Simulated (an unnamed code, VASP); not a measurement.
Ge: VASP beside the unnamed code

File INCAR:

```
SYSTEM = Ge
ALGO     = Normal         ! electronic algorithm
DIPOL    = 0.5 0.5 0.500
EDIFF    = 1E-6           ! SCF threshold, eV
ENCUT    = 520            ! plane-wave cutoff, eV
GGA      = PE             ! functional
IDIPOL   = 3            
ISIF     = 2              ! what is computed and relaxed
ISMEAR   = -1             ! smearing method
LASPH    = .TRUE.         ! aspherical terms in the spheres
LCHARG   = .TRUE.         ! write CHGCAR
LDIPOL   = .TRUE.       
LELF     = .TRUE.         ! ELF
LREAL    = .FALSE.        ! projectors in reciprocal space
LVACPOTAV= .TRUE.       
LVHAR    = .TRUE.       
LWAVE    = .FALSE.        ! write WAVECAR
NBANDS   = 51             ! bands
NELM     = 80             ! most SCF steps
PREC     = Accurate       ! precision mode
SIGMA    = 0.02           ! smearing width, eV
```

KPOINTS

```
k-points
0
G
  8 5 1
  0 0 0
```

File POSCAR:

```
Ge
1.0
    4.0736070244      0.0000000000      0.0000000000
    0.0000000000      5.7609503017      0.0000000000
    0.0000000000      0.0000000000     20.0736000000
Ge
6
Direct
    0.7500000000      0.1250000000      0.3985332221
    0.2500000000      0.8750000000      0.3985332221
    0.2500000000      0.6250000000      0.5000000000
    0.7500000000      0.3750000000      0.5000000000
    0.7500000000      0.1250000000      0.6014667779
    0.2500000000      0.8750000000      0.6014667779
```

Input for the unnamed code:

```yaml
crystal:
  lattice:
    - [4.0736070244, 0.0, 0.0]
    - [0.0, 5.7609503017, 0.0]
    - [0.0, 0.0, 20.0736]
  atoms:
    - { symbol: Ge, position: [0.75, 0.125, 0.3985332221] }
    - { symbol: Ge, position: [0.25, 0.875, 0.3985332221] }
    - { symbol: Ge, position: [0.25, 0.625, 0.5] }
    - { symbol: Ge, position: [0.75, 0.375, 0.5] }
    - { symbol: Ge, position: [0.75, 0.125, 0.6014667779] }
    - { symbol: Ge, position: [0.25, 0.875, 0.6014667779] }
kpoints:
  mp_grid: { grid: [8, 5, 1] }
scf:
  occupations: { method: fermi_dirac, width: 0.02 }
hamiltonian:
  xc: pbe
  pseudopotentials: { kind: paw }
output:
  forces: true
  stress: true
  eigenvalues: true
  populations: true
efield:
  axis: 3
  amplitude: 0
  dipole_correction: true
```

Alike in both runs: task single point; functional PBE; k mesh 8 × 5 × 1; occupations fermi-dirac, width 0.02 eV; no spin polarisation.

|  | VASP | unnamed code |
| --- | --- | --- |
| version | VASP 6.6.1 | unnamed code |
| potentials or method | VASP PAW PBE potentials, release 64 (Ge_d) | PAW with the unnamed code's default frozen-core files, scalar-relativistic |
| plane-wave cutoff (eV) | 520 | 420 |
| valence electrons in the cell | 84 | 84 |

|  | VASP | unnamed code | unnamed code less VASP |
| --- | --- | --- | --- |
| rms of the force components (eV/Å) | 0.169 | 0.170 | +0.0014 |

Atom by atom the forces differ by 0.002 eV/Å (rms over components). The functional is the same, so the differences come from potentials, cutoffs and numerics.

Cost of the runs:

|  | VASP | unnamed code |
| --- | --- | --- |
| wall time | not given | 15 s |
| run on | 1 core | 2 threads |
| processor | Intel Xeon Platinum 8488C (Sapphire Rapids) | Arm Neoverse V2 |
| launch command | `mpirun -np 1 vasp_std > vasp.out` | `dft run input.yaml --threads 2 --pin off --max-ram 4096MiB --backend cpu --events-out ev --progress --plain --runs-dir out` |

Each time is that of a single run on a host shared with other jobs, which can slow it. A run may also have computed things that aren't shown. The unnamed code was a development build. These times show the scale of the cost.
